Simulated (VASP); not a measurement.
# AlB2N3 (P1) in VASP: single point with PBE

Aim: the single point of AlB2N3 with PBE.

Everything below comes from runs of VASP 6.6.1. Logs are shortened: lines on timing, memory, paths and dates and some standing lists are left out, and cuts for length are marked.

### Step 1. The cell of the first run

The typed cell holds 12 atoms: a = 3.362 Å, b = 5.041 Å, c = 6.936 Å, α = 96.72°, β = 96.30°, γ = 93.61°.

### Step 2. Single point, PBE

File INCAR:

```
SYSTEM = AlB2N3
PREC = Accurate
ENCUT = 520
EDIFF = 1E-7
ISMEAR = 0
SIGMA = 0.02
LREAL = .False.
LASPH = .True.
NELM = 80
ALGO = Normal
ISIF = 2
LWAVE = .False.
LCHARG = .False.
GGA = PE
NBANDS = 36
```

File KPOINTS:

```
Automatic mesh
0
Gamma
  8 6 4
  0 0 0
```

File POSCAR:

```
AlB2N3
1.0
    3.3621758037     -0.0012597088      0.0033734482
   -0.3159350599      5.0315713575      0.0023652482
   -0.7684991162     -0.8651015585      6.8388022985
Al B N
2 4 6
Direct
    0.0395226918      0.2142710563      0.6834674704
    0.5793131651      0.7148361072      0.8392485881
    0.2719402161      0.0033335586      0.0538218296
    0.2488429737      0.5234226528      0.1911238701
    0.7385835091      0.2820742368      0.3152866530
    0.7724896343      0.8093389210      0.3094515075
    0.8707164675      0.0630616552      0.4155360805
    0.9680378348      0.5541066418      0.3309463480
    0.0839217720      0.9267851736      0.8511101546
    0.5615299485      0.3820422853      0.7221014426
    0.4041809733      0.2587906555      0.1576503283
    0.4609207935      0.7679370561      0.1302557067
```

Potentials or basis: VASP PAW PBE potentials, release 64 (Al, B, N).

Started as:

```bash
> cat potpaw_PBE.64/Al/POTCAR potpaw_PBE.64/B/POTCAR potpaw_PBE.64/N/POTCAR > POTCAR
> mpirun -np 1 vasp_std > vasp.out
```

OUTCAR:

```text
SYSTEM = AlB2N3
   PREC = Accurate
   ENCUT = 520
   EDIFF = 1E-7
   ISMEAR = 0
   LREAL = .False.
   LASPH = .True.
   NELM = 80
   ISIF = 2
   GGA = PE

 ion  position               nearest neighbor table
   1  0.040  0.214  0.683-  10 1.88  10 1.89   7 1.93   9 1.96   5 2.71   2 3.03   2 3.19   2 3.23

   2  0.579  0.715  0.839-  10 1.77   9 1.94   9 2.04  12 2.09   3 2.33   1 3.03   1 3.19   1 3.23

   3  0.272  0.003  0.054-  11 1.42   9 1.47  12 1.50   2 2.33
   4  0.249  0.523  0.191-   8 1.43  11 1.47  12 1.51
   5  0.739  0.282  0.315-   7 1.44  11 1.47   8 1.52   1 2.71
   6  0.772  0.809  0.309-   7 1.40   8 1.50  12 1.52
   7  0.871  0.063  0.416-   6 1.40   5 1.44   1 1.93
   8  0.968  0.554  0.331-   4 1.43   6 1.50   5 1.52
   9  0.084  0.927  0.851-   3 1.47   2 1.94   1 1.96   2 2.04
  10  0.562  0.382  0.722-   2 1.77   1 1.88   1 1.89
  11  0.404  0.259  0.158-   3 1.42   4 1.47   5 1.47
  12  0.461  0.768  0.130-   3 1.50   4 1.51   6 1.52   2 2.09

  LATTYP: Found a triclinic cell.
 ALAT       =     3.3621777321
 B/A-ratio  =     2.5742020846
 C/A-ratio  =     2.0629510576
 COS(alpha) =     0.0170827641
 COS(beta)  =     0.1097623891
 COS(gamma) =     0.8136608013

  Lattice vectors:

 A1 = (   3.3621758037,  -0.0012597088,   0.0033734482)
 A2 = (   7.0402866673,  -5.0340907751,   0.0043816482)
 A3 = (   0.7684991162,   0.8651015585,  -6.8388022985)

Analysis of symmetry for initial positions (statically):
=====================================================================
 Subroutine PRICEL returns:
 Original cell was already a primitive cell.

 Routine SETGRP: Setting up the symmetry group for a
 triclinic supercell.

 Subroutine GETGRP returns: Found  1 space group operations
 (whereof  1 operations were pure point group operations)
 out of a pool of  2 trial point group operations.

The static configuration has the point symmetry C_1 .

Analysis of symmetry for dynamics (positions and initial velocities):
=====================================================================
 Subroutine PRICEL returns:
 Original cell was already a primitive cell.

 Routine SETGRP: Setting up the symmetry group for a
 triclinic supercell.

 Subroutine GETGRP returns: Found  1 space group operations
 (whereof  1 operations were pure point group operations)
 out of a pool of  2 trial point group operations.

The dynamic configuration has the point symmetry C_1 .

 Subroutine INISYM returns: Found  1 space group operations
 (whereof  1 operations are pure point group operations),
 and found     1 'primitive' translations

----------------------------------------------------------------------------------------

                                     Primitive cell

  volume of cell :     115.7103

  direct lattice vectors                    reciprocal lattice vectors
     3.362175804 -0.001259709  0.003373448     0.297397537  0.018656931  0.035779640
    -0.315935060  5.031571357  0.002365248     0.000049231  0.198736340  0.025145478
    -0.768499116 -0.865101559  6.838802299    -0.000146717 -0.000077937  0.146198089

  length of vectors
     3.362177732  5.041481021  6.936008108     0.300122572  0.200320819  0.146198183

  position of ions in fractional coordinates (direct lattice)
     0.039522692  0.214271056  0.683467470
     0.579313165  0.714836107  0.839248588
     0.271940216  0.003333559  0.053821830
     0.248842974  0.523422653  0.191123870
     0.738583509  0.282074237  0.315286653
     0.772489634  0.809338921  0.309451508
     0.870716468  0.063061655  0.415536080
     0.968037835  0.554106642  0.330946348
     0.083921772  0.926785174  0.851110155
     0.561529949  0.382042285  0.722101443
     0.404180973  0.258790656  0.157650328
     0.460920794  0.767937056  0.130255707

  ion indices of the primitive-cell ions
   primitive index   ion index
                 1           1
                 2           2
                 3           3
                 4           4
                 5           5
                 6           6
                 7           7
                 8           8
                 9           9
                10          10
                11          11
                12          12

----------------------------------------------------------------------------------------

 KPOINTS: Automatic mesh

Automatic generation of k-mesh.
 Grid dimensions read from file:
 generate k-points for:    8    6    4

 Generating k-lattice:

  Cartesian coordinates                     Fractional coordinates (reciprocal lattice)
     0.037174692  0.002332116  0.004472455     0.125000000  0.000000000  0.000000000
     0.000008205  0.033122723  0.004190913     0.000000000  0.166666667  0.000000000
    -0.000036679 -0.000019484  0.036549522    -0.000000000  0.000000000  0.250000000

  Length of vectors
     0.037515322  0.033386803  0.036549546

  Shift w.r.t. Gamma in fractional coordinates (k-lattice)
     0.000000000  0.000000000  0.000000000

 Subroutine IBZKPT returns following result:
 ===========================================

 Found    100 irreducible k-points:

 Following reciprocal coordinates:
            Coordinates               Weight
  0.000000  0.000000  0.000000      1.000000
  0.125000  0.000000 -0.000000      2.000000
  0.250000  0.000000 -0.000000      2.000000
  0.375000  0.000000  0.000000      2.000000
  0.500000  0.000000 -0.000000      1.000000
  0.000000  0.166667  0.000000      2.000000
[... 16 lines left out ...]
  0.125000  0.500000 -0.000000      2.000000
  0.250000  0.500000  0.000000      2.000000
 [... further k-points ...]
   k-points           NKPTS =    100   k-points in BZ     NKDIM =    100   number of bands    NBANDS=     36
   number of dos      NEDOS =    301   number of ions     NIONS =     12
   total plane-waves  NPLWV =  60480
   dimension x,y,z NGX =    28 NGY =   40 NGZ =   54
   dimension x,y,z NGXF=    56 NGYF=   80 NGZF=  108
   ions per type =               2   4   6
   NGX,Y,Z   is equivalent  to a cutoff of  13.84, 13.19, 12.94 a.u.
   NGXF,Y,Z  is equivalent  to a cutoff of  27.69, 26.38, 25.89 a.u.
 SYSTEM =  AlB2N3
   PREC   = accura    normal or accurate (medium, high low for compatibility)
   ISTART =      0    job   : 0-new  1-cont  2-samecut
   ICHARG =      2    charge: 1-file 2-atom 10-const
   ISPIN  =      1    spin polarized calculation?
   LNONCOLLINEAR =      F non collinear calculations
   LSORBIT =      F    spin-orbit coupling
   LASPH  =      T    aspherical Exc in radial PAW
   ENCUT  =  520.0 eV  38.22 Ry    6.18 a.u.   6.25  9.37 12.90*2*pi/ulx,y,z
   NELM   =     80;   NELMIN=  2; NELMDL= -5     # of ELM steps
   EDIFF  = 0.1E-06   stopping-criterion for ELM
   LREAL  =      F    real-space projection
   EDIFFG = 0.1E-05   stopping-criterion for IOM
   NSW    =      0    number of steps for IOM
   IBRION =     -1    ionic relax: 0-MD 1-quasi-New 2-CG
   NFREE  =      0    steps in history (QN), initial steepest desc. (CG)
   ISIF   =      2    stress and relaxation
   ISYM   =      2    0-nonsym 1-usesym 2-fastsym
   POTIM  = 0.5000    time-step for ionic-motion
   TEBEG  =    0.0;   TEEND  =   0.0 temperature during run
   PSTRESS=    0.0 pullay stress
   NELECT =      48.0000    total number of electrons
   NUPDOWN=      -1.0000    fix difference up-down
   EMIN   =  10.00;   EMAX   =-10.00  energy-range for DOS
   EFERMI =   0.00;   METHOD = LEGACY
   ISMEAR =     0;   SIGMA  =   0.02  broadening in eV -4-tet -1-fermi 0-gaus
   EFERMI_NEDOS =   21; number of points for ismear=-14 and -15
   IALGO  =     38    algorithm
   IMIX   =      4    mixing-type and parameters
     AMIX     =   0.40;   BMIX     =  1.00
     AMIX_MAG =   1.60;   BMIX_MAG =  1.00
  volume/ion in A,a.u.               =       9.64        65.07
  Fermi-wavevector in a.u.,A,eV,Ry     =   1.220950  2.307261 20.282460  1.490719
  Thomas-Fermi vector in A             =   2.356149
   LORBIT       =      0    0 simple, 1 ext, 2 COOP (PROOUT), +10 PAW based schemes
   GGA     = PE    functional components
   LHFCALC =     F    Hartree Fock is set to
   AEXX    =    0.0000 exact exchange contribution
   IVDW    =     0    specifies the selected vdW correction
   LEPSILON=     F    determine dielectric tensor
   LRPA    =     F    only Hartree local field effects (RPA)
 non-spin polarized calculation
 Gauss-broadening in eV      SIGMA  =   0.02
  energy-cutoff  :      520.00
  volume of cell :      115.71
 maximum number of plane-waves:      3133
 NGX is ok and might be reduce to    28
   NGX = 13   NGY = 19   NGZ = 25

 number of electron      48.0000004 magnetization

 Free energy of the ion-electron system (eV)
  ---------------------------------------------------
  ext. energy  EPLUGINS =         0.00000000
  ---------------------------------------------------
  free energy    TOTEN  =       -94.62973732 eV

  energy without entropy =      -94.62973732  energy(sigma->0) =      -94.62973732

 E-fermi :   4.6798     XC(G=0): -10.3923

 val. band max:        4.5084203143   @ k =   0.3750   0.3333   0.2500
 cond. band min:       6.8233552647   @ k =   0.0000   0.0000   0.0000
 fundamental gap:      2.3149349504
 Fermi energy:         4.6797705825

 k-point     1 :       0.0000    0.0000    0.0000
  band No.  band energies     occupation
      1     -14.5450      2.00000
      2     -11.9879      2.00000
      3     -11.4015      2.00000
      4     -10.9943      2.00000
      5     -10.4375      2.00000
      6      -8.2713      2.00000
[... 28 lines left out ...]
     35      13.9088      0.00000
     36      14.2366      0.00000

 k-point     2 :       0.1250    0.0000   -0.0000
  band No.  band energies     occupation
      1     -14.4325      2.00000
      2     -11.9397      2.00000
      3     -11.3869      2.00000
      4     -10.9845      2.00000
      5     -10.4280      2.00000
      6      -8.2320      2.00000
[... 28 lines left out ...]
     35      13.8303      0.00000
     36      14.0734      0.00000

 k-point     3 :       0.2500    0.0000   -0.0000
  band No.  band energies     occupation
      1     -14.1111      2.00000
      2     -11.8754      2.00000
      3     -11.4017      2.00000
      4     -10.9307      2.00000
      5     -10.3894      2.00000
      6      -8.1244      2.00000
[... 28 lines left out ...]
     35      13.6778      0.00000
     36      14.1002      0.00000

 k-point     4 :       0.3750    0.0000    0.0000
  band No.  band energies     occupation
      1     -13.6505      2.00000
      2     -12.0791      2.00000
      3     -11.3731      2.00000
      4     -10.8217      2.00000
      5     -10.3259      2.00000
      6      -7.9980      2.00000
[... 28 lines left out ...]
     35      13.8210      0.00000
     36      14.1978      0.00000

 k-point     5 :       0.5000    0.0000   -0.0000
  band No.  band energies     occupation
      1     -13.3378      2.00000
      2     -12.3433      2.00000
      3     -11.3214      2.00000
      4     -10.7642      2.00000
      5     -10.2929      2.00000
      6      -7.9413      2.00000
[... 655 lines left out ...]
 k-point    22 :       0.0000    0.5000    0.0000
  band No.  band energies     occupation
      1     -13.9556      2.00000
      2     -13.3510      2.00000
      3     -11.1777      2.00000
      4     -10.5664      2.00000
      5     -10.3318      2.00000
      6      -8.4331      2.00000
[... 28 lines left out ...]
     35      13.8095      0.00000
     36      14.3799      0.00000

 k-point    23 :       0.1250    0.5000   -0.0000
  band No.  band energies     occupation
      1     -13.8412      2.00000
      2     -13.2675      2.00000
      3     -11.1495      2.00000
      4     -10.6561      2.00000
      5     -10.3274      2.00000
      6      -8.3634      2.00000
[... 28 lines left out ...]
     35      13.8272      0.00000
     36      14.2024      0.00000

 k-point    24 :       0.2500    0.5000    0.0000
  band No.  band energies     occupation
      1     -13.5108      2.00000
      2     -13.0417      2.00000
      3     -11.1344      2.00000
      4     -10.9430      2.00000
      5     -10.2860      2.00000
      6      -8.1826      2.00000
[... 28 lines left out ...]
     35      13.5017      0.00000
     36      14.2123      0.00000

 [... further k-points ...]

------------------------ aborting loop because EDIFF is reached ----------------------------------------

  FORCE on cell =-STRESS in cart. coord.  units (eV):
  Direction    XX          YY          ZZ          XY          YZ          ZX
  --------------------------------------------------------------------------------------
  -------------------------------------------------------------------------------------
  Total       -0.0425438      0.0485407     -0.0641333     -0.0213103      0.0007851      0.0373575
  in kB       -0.5890804      0.6721168     -0.8880181     -0.2950718      0.0108707      0.5172682
  external PRESSURE =      -0.2683272 kB  Pullay stress =       0.0000000 kB

 VOLUME and BASIS-vectors are now :
 -----------------------------------------------------------------------------
  energy-cutoff  :      520.00
  volume of cell :      115.71
      direct lattice vectors                 reciprocal lattice vectors
     3.362175804 -0.001259709  0.003373448     0.297397537  0.018656931  0.035779640
    -0.315935060  5.031571357  0.002365248     0.000049231  0.198736340  0.025145478
    -0.768499116 -0.865101559  6.838802299    -0.000146717 -0.000077937  0.146198089

 POSITION                                       TOTAL-FORCE (eV/Angst)
 -----------------------------------------------------------------------------------
     -0.46006      0.48680      4.67474        -0.000881     -0.012677     -0.011962
      1.07695      2.86998      5.74310         0.005763      0.019124      0.017561
      0.87190     -0.03013      0.36900         0.001326      0.017870      0.009753
      0.52441      2.46798      1.30914         0.005856      0.000826     -0.010681
      2.15183      1.14559      2.15934         0.001669      0.008151      0.016885
      2.10373      3.80357      2.12080         0.012893      0.000904      0.022887
      2.58824     -0.04328      2.84486         0.003656     -0.009497      0.021174
      2.82532      2.50051      2.26785        -0.004442      0.003707     -0.004047
     -0.66472      3.92678      5.82305        -0.019930      0.001849     -0.028081
      1.21233      1.29687      4.94111        -0.001152     -0.014539     -0.007879
      1.15601      1.16523      1.08012        -0.007324     -0.013598     -0.008889
      1.20698      3.75067      0.89416         0.002566     -0.002120     -0.016721
 -----------------------------------------------------------------------------------
    total drift:                               -0.000020     -0.000036      0.000082

  FREE ENERGIE OF THE ION-ELECTRON SYSTEM (eV)
  ---------------------------------------------------
  free  energy   TOTEN  =       -94.6297373227 eV

  energy  without entropy=      -94.6297373227  energy(sigma->0) =      -94.62973732
```

It took 4.3 min on 1 thread of Intel Xeon 6975P-C (Granite Rapids), shared host; peak memory 0.45 GiB.

What came out:

* Free energy: -94.6297 eV
* Pressure: 0.0 GPa
* Largest force: 0.034 eV/Å
* Band gap on the k mesh: 2.31 eV (least direct gap 2.60 eV)

Forces on the atoms (eV/Å):
```
Al  -0.001 -0.013 -0.012
Al   0.006  0.019  0.018
B    0.001  0.018  0.010
B    0.006  0.001 -0.011
B    0.002  0.008  0.017
B    0.013  0.001  0.023
N    0.004 -0.009  0.021
N   -0.004  0.004 -0.004
N   -0.020  0.002 -0.028
N   -0.001 -0.015 -0.008
N   -0.007 -0.014 -0.009
N    0.003 -0.002 -0.017
```

A k mesh can miss the band edges.
